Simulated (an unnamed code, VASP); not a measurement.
**AlN: VASP beside the unnamed code**

File POSCAR:

```
AlN
1.0
    0.0000000000      2.1193301201      2.2489384552
    2.1193301201      0.0000000000      2.2489384552
    2.1193301201      2.1193301201      0.0000000000
Al N
1 1
Direct
    0.0000000000      0.0000000000      0.0000000000
    0.2500000000      0.2500000000      0.2500000000
```

File INCAR.step1:

```
ALGO     = Normal         # electronic algorithm
EDIFF    = 1E-5           # SCF threshold, eV
ENCUT    = 520            # plane-wave cutoff, eV
GGA      = PE             # functional
ISIF     = 2              # what is computed and relaxed
ISMEAR   = 0              # smearing method
LASPH    = T              # aspherical terms in the spheres
LCHARG   = F              # write CHGCAR
LREAL    = F              # projectors in reciprocal space
LWAVE    = T              # write WAVECAR
NBANDS   = 11             # bands
NELM     = 100            # most SCF steps
PREC     = Accurate       # precision mode
SIGMA    = 0.01           # smearing width, eV
```

File INCAR.step2:

```
ALGO     = Normal         # electronic algorithm
EDIFF    = 1E-6           # SCF threshold, eV
ENCUT    = 520            # plane-wave cutoff, eV
GGA      = PE             # functional
HFSCREEN = 0.2079         # screening, 1/A
ISIF     = 2              # what is computed and relaxed
ISMEAR   = 0              # smearing method
ISTART   = 1            
LASPH    = T              # aspherical terms in the spheres
LCHARG   = F              # write CHGCAR
LHFCALC  = T              # exact exchange
LREAL    = F              # projectors in reciprocal space
LWAVE    = F              # write WAVECAR
NBANDS   = 11             # bands
NELM     = 100            # most SCF steps
PREC     = Accurate       # precision mode
PRECFOCK = Normal       
SIGMA    = 0.01           # smearing width, eV
```

KPOINTS

```
k-points
0
Gamma
  8 8 8
```

Input for the unnamed code:

```yaml
crystal:
  lattice:
    - [0.0, 2.1193301201, 2.2489384552]
    - [2.1193301201, 0.0, 2.2489384552]
    - [2.1193301201, 2.1193301201, 0.0]
  atoms:
    - { symbol: Al, position: [0.0, 0.0, 0.0] }
    - { symbol: "N", position: [0.25, 0.25, 0.25] }
kpoints:
  mp_grid: { grid: [8, 8, 8] }
  band_path:
    path:
      - [0.0, 0.0, 0.0]
      - [-0.5, -0.5, 0.0]
      - [-0.375, -0.375, 0.25]
      - [-0.375, 0.0, 0.375]
      - [0.0, 0.0, 0.5]
      - [-0.5, -0.25, 0.25]
      - [0.104167, 0.104167, 0.208333]
      - [0.0, 0.5, 0.5]
    npoints: 1
hamiltonian:
  xc: hse06
scf:
  occupations: { method: fixed }
  n_extra_bands: 4
output:
  forces: true
  stress: true
  eigenvalues: true
```

Change from the starting cell: epitaxial_xy strain -3.0%.

Alike in both runs: task single point; functional HSE06; k mesh 8 × 8 × 8; no spin polarisation.

```csv
,VASP,unnamed code
version,VASP 6.6.1,unnamed code
potentials or method,"VASP PAW PBE potentials, release 64 (Al, N)","plane waves, PAW"
plane-wave cutoff (eV),520,420
occupations,"gaussian, width 0.01 eV",fixed
valence electrons in the cell,8,8
```

|  | VASP | unnamed code | unnamed code less VASP |
| --- | --- | --- | --- |
| gap on the k mesh at the Fermi level (eV) | 4.38 | 4.38 | -0.001 |
| pressure (GPa) | 6.1 | 6.2 | +0.13 |
| traceless stress, the component that is largest in VASP (GPa) | -6.75 | -6.71 | +0.037 |

The unnamed code's warnings: stress exchange threshold loose, stress scf threshold loose.

How long it took:

- unnamed code: 13 s of wall time on 1 NVIDIA H100 GPU, with 2 threads of an AMD EPYC 7R13 (Zen 3).

Each time is that of a single run on a shared host, so it is rough. A time includes anything else that the run computed. The unnamed code was a development build.
